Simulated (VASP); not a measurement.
# Sb (P2_1/m) in VASP: notebook

Sb is run at these levels: PBEsol, r2SCAN, PBE+D3(BJ); tasks: single point.

Program: VASP 6.6.1. These are calculated values, not measurements. Logs are shortened: lines on timing, memory, paths and dates and some standing lists are left out, and cuts for length are marked.

**1. The cell of the first run**

Symmetry: P2_1/m, No. 11, monoclinic system. Conventional cell: a = 3.122 Å, b = 4.348 Å, c = 4.406 Å, α = 90.00°, β = 90.51°, γ = 90.00°. Within 4.0 Å of Sb (site symmetry m) lie 6 Sb at 3.04 to 3.15 Å.

**2. Single point, PBEsol**

The input, INCAR:

```
  ALGO = Normal
  EDIFF = 1E-6
  ENCUT = 520
  GGA = PS
  ISIF = 2
  ISMEAR = -1
  LASPH = True
  LCHARG = False
  LREAL = False
  LWAVE = False
  NBANDS = 12
  NELM = 80
  PREC = Accurate
  SIGMA = 0.05
```

The input, KPOINTS:

```
k-points
0
Gamma
  5 4 4
```

The input, POSCAR:

```
Sb
1.0
    3.1224020000      0.0000000000      0.0000000000
    0.0000000000      4.3475180000      0.0000000000
   -0.0389150000      0.0000000000      4.4058520000
Sb
2
Direct
    0.0113890000      0.2500000000      0.2411660000
    0.9886110000      0.7500000000      0.7588340000
```

Potentials or basis: VASP PAW PBE potentials, release 64 (Sb).

Run with:

```bash
$ cat potpaw_PBE.64/Sb/POTCAR > POTCAR
$ mpirun -np 1 vasp_std > vasp.out
```

OUTCAR:

```text
EDIFF = 1E-6
   ENCUT = 520
   GGA = PS
   ISIF = 2
   ISMEAR = -1
   LASPH = True
   LREAL = False
   NELM = 80
   PREC = Accurate

 ion  position               nearest neighbor table
   1  0.011  0.250  0.241-   2 3.04   2 3.04   2 3.15   2 3.15
   2  0.989  0.750  0.759-   1 3.04   1 3.04   1 3.15   1 3.15

  LATTYP: Found a simple monoclinic cell.
 ALAT       =     3.1224020000
 B/A-ratio  =     1.3923633152
 C/A-ratio  =     1.4111007668
 COS(beta)  =    -0.0088322263

  Lattice vectors:

 A1 = (   3.1224020000,   0.0000000000,   0.0000000000)
 A2 = (   0.0000000000,   4.3475180000,   0.0000000000)
 A3 = (  -0.0389150000,   0.0000000000,   4.4058520000)

Analysis of symmetry for initial positions (statically):
=====================================================================
 Subroutine PRICEL returns:
 Original cell was already a primitive cell.

 Routine SETGRP: Setting up the symmetry group for a
 simple monoclinic supercell.

 Subroutine GETGRP returns: Found  4 space group operations
 (whereof  2 operations were pure point group operations)
 out of a pool of  4 trial point group operations.

The static configuration has the point symmetry S_2 .
 The point group associated with its full space group is C_2h.

Analysis of symmetry for dynamics (positions and initial velocities):
=====================================================================
 Subroutine PRICEL returns:
 Original cell was already a primitive cell.

 Routine SETGRP: Setting up the symmetry group for a
 simple monoclinic supercell.

 Subroutine GETGRP returns: Found  4 space group operations
 (whereof  2 operations were pure point group operations)
 out of a pool of  4 trial point group operations.

The dynamic configuration has the point symmetry S_2 .
 The point group associated with its full space group is C_2h.

 Subroutine INISYM returns: Found  4 space group operations
 (whereof  2 operations are pure point group operations),
 and found     1 'primitive' translations

----------------------------------------------------------------------------------------

                                     Primitive cell

  volume of cell :      59.8081

  direct lattice vectors                    reciprocal lattice vectors
     3.122402000  0.000000000  0.000000000     0.320266257  0.000000000  0.002828774
     0.000000000  4.347518000  0.000000000     0.000000000  0.230016299  0.000000000
    -0.038915000  0.000000000  4.405852000     0.000000000  0.000000000  0.226970856

[... 86 lines left out ...]
   NSW    =      0    number of steps for IOM
   IBRION =     -1    ionic relax: 0-MD 1-quasi-New 2-CG
   NFREE  =      0    steps in history (QN), initial steepest desc. (CG)
   ISIF   =      2    stress and relaxation
   ISYM   =      2    0-nonsym 1-usesym 2-fastsym
   POTIM  = 0.5000    time-step for ionic-motion
   TEBEG  =    0.0;   TEEND  =   0.0 temperature during run
   PSTRESS=    0.0 pullay stress
   NELECT =      10.0000    total number of electrons
   NUPDOWN=      -1.0000    fix difference up-down
   EMIN   =  10.00;   EMAX   =-10.00  energy-range for DOS
   EFERMI =   0.00;   METHOD = LEGACY
   ISMEAR =    -1;   SIGMA  =   0.05  broadening in eV -4-tet -1-fermi 0-gaus
   EFERMI_NEDOS =   21; number of points for ismear=-14 and -15
   IALGO  =     38    algorithm
   IMIX   =      4    mixing-type and parameters
     AMIX     =   0.40;   BMIX     =  1.00
     AMIX_MAG =   1.60;   BMIX_MAG =  1.00
  volume/ion in A,a.u.               =      29.90       201.80
  Fermi-wavevector in a.u.,A,eV,Ry     =   0.901893  1.704330 11.067117  0.813410
  Thomas-Fermi vector in A             =   2.025029
   LORBIT       =      0    0 simple, 1 ext, 2 COOP (PROOUT), +10 PAW based schemes
   GGA     = PS    functional components
   LHFCALC =     F    Hartree Fock is set to
   AEXX    =    0.0000 exact exchange contribution
   IVDW    =     0    specifies the selected vdW correction
   LEPSILON=     F    determine dielectric tensor
   LRPA    =     F    only Hartree local field effects (RPA)
 non-spin polarized calculation
  energy-cutoff  :      520.00
  volume of cell :       59.81
 maximum number of plane-waves:      1626
   NGX = 11   NGY = 17   NGZ = 17

 number of electron      10.0000000 magnetization

 number of electron       9.9999999 magnetization

 Free energy of the ion-electron system (eV)
  ---------------------------------------------------
  ext. energy  EPLUGINS =         0.00000000
  ---------------------------------------------------
  free energy    TOTEN  =        -9.00182197 eV

  energy without entropy =       -8.98984626  energy(sigma->0) =       -8.99583411

 E-fermi :   6.8966     XC(G=0):  -9.7458

 val. band max:        6.8795353792   @ k =   0.2000   0.2500   0.2500
 cond. band min:       6.9385734515   @ k =  -0.2000   0.2500   0.2500
 fundamental gap:      0.0590380723
 Fermi energy:         6.8965924425

 k-point     1 :       0.0000    0.0000    0.0000
  band No.  band energies     occupation
      1      -5.4407      2.00000
      2      -0.3797      2.00000
      3       3.3843      2.00000
      4       3.5151      2.00000
      5       9.0313      0.00000
      6      10.0345      0.00000
      7      10.2712      0.00000
      8      10.4030      0.00000
      9      13.6546      0.00000
     10      13.9755      0.00000
     11      14.2495      0.00000
     12      15.1080      0.00000
[... 331 lines left out ...]
 k-point    24 :      -0.2000    0.5000    0.2500
  band No.  band energies     occupation
      1      -2.7997      2.00000
      2      -2.7997      2.00000
      3       3.2583      2.00000
      4       3.2583      2.00000
      5       7.9874      0.00000
      6       7.9874      0.00000
      7      10.2481      0.00000
      8      10.2481      0.00000
      9      14.1133      0.00000
     10      14.1133      0.00000
     11      16.5254      0.00000
     12      16.5254      0.00000

 [... further k-points ...]
[... 5 lines left out ...]
  --------------------------------------------------------------------------------------
  -------------------------------------------------------------------------------------
  Total       -1.2696139     -0.3120821     -0.6142860      0.0000000      0.0000000     -0.0257916
  in kB      -34.0112139     -8.3602518    -16.4558788      0.0000000      0.0000000     -0.6909225
  external PRESSURE =     -19.6091148 kB  Pullay stress =       0.0000000 kB

 VOLUME and BASIS-vectors are now :
 -----------------------------------------------------------------------------
  energy-cutoff  :      520.00
  volume of cell :       59.81
      direct lattice vectors                 reciprocal lattice vectors
     3.122402000  0.000000000  0.000000000     0.320266257  0.000000000  0.002828774
     0.000000000  4.347518000  0.000000000     0.000000000  0.230016299  0.000000000
    -0.038915000  0.000000000  4.405852000     0.000000000  0.000000000  0.226970856

 POSITION                                       TOTAL-FORCE (eV/Angst)
 -----------------------------------------------------------------------------------
      0.02618      1.08688      1.06254        -0.033317      0.000000      0.226190
      3.05731      3.26064      3.34331         0.033317     -0.000000     -0.226190
 -----------------------------------------------------------------------------------
    total drift:                               -0.000000      0.000000      0.000000

  FREE ENERGIE OF THE ION-ELECTRON SYSTEM (eV)
  ---------------------------------------------------
  free  energy   TOTEN  =        -9.0018219667 eV

  energy  without entropy=       -8.9898462607  energy(sigma->0) =       -8.99583411
```

OSZICAR:

```text
N       E                     dE             d eps       ncg     rms          rms(c)
DAV:   1     0.288763314116E+02    0.28876E+02   -0.34596E+03   792   0.652E+02
DAV:   2    -0.736147823160E+01   -0.36238E+02   -0.34924E+02  1092   0.103E+02
DAV:   3    -0.899278514543E+01   -0.16313E+01   -0.16117E+01   980   0.238E+01
DAV:   4    -0.900621686168E+01   -0.13432E-01   -0.13429E-01   900   0.261E+00
DAV:   5    -0.900637858613E+01   -0.16172E-03   -0.16172E-03   940   0.309E-01    0.261E+00
DAV:   6    -0.900357522612E+01    0.28034E-02   -0.11930E-03   884   0.199E-01    0.154E+00
DAV:   7    -0.900180929938E+01    0.17659E-02   -0.24979E-03   876   0.286E-01    0.650E-02
DAV:   8    -0.900182024651E+01   -0.10947E-04   -0.14803E-04   896   0.717E-02    0.121E-02
DAV:   9    -0.900182253028E+01   -0.22838E-05   -0.64313E-06   948   0.167E-02    0.552E-03
DAV:  10    -0.900182196670E+01    0.56358E-06   -0.10129E-06   680   0.536E-03
   1 F= -.90018220E+01 E0= -.89958341E+01  d E =-.119757E-01
```

stdout:

```text
POSCAR found type information on POSCAR Sb
 POSCAR found :  1 types and       2 ions
 scaLAPACK will be used
 -----------------------------------------------------------------------------
|                                                                             |
|                                                                             |
|     You enforced a specific xc type in the INCAR file but a different       |
|     I HOPE YOU KNOW WHAT YOU ARE DOING!                                     |
|                                                                             |
 -----------------------------------------------------------------------------

 LDA part: xc-table for (Slater+PW92), standard interpolation
 POSCAR, INCAR and KPOINTS ok, starting setup
 FFT: planning ... GRIDC
 FFT: planning ... GRID_SOFT
 FFT: planning ... GRID
 WAVECAR not read
 entering main loop
```

Run time: 6.5 s. Hardware: 1 thread of Intel Xeon 6975P-C (Granite Rapids), shared host; peak memory 0.17 GiB.

What came out:

```
Free energy            : -9.0018 eV
Pressure               : -2.0 GPa
Largest force          : 0.229 eV/Å
Band gap on the k mesh : zero (bands 5 and 6 overlap by 7.82 eV)
```

Forces in eV/Å, atoms in the order of the input:
```
Sb  -0.033  0.000  0.226
Sb   0.033  0.000 -0.226
```

Caveat: the k points lie up to 0.40 Å⁻¹ apart, too coarse for converged energies and pressures of a metal; the PAW data sets were made with another functional, which shifts forces and pressure a little; spin-orbit coupling is left out, which moves the levels of the heavy elements.

(Part 1 of 2 ends here.)

The gap in the log of VASP goes by the Fermi energy; the results here count the filled bands.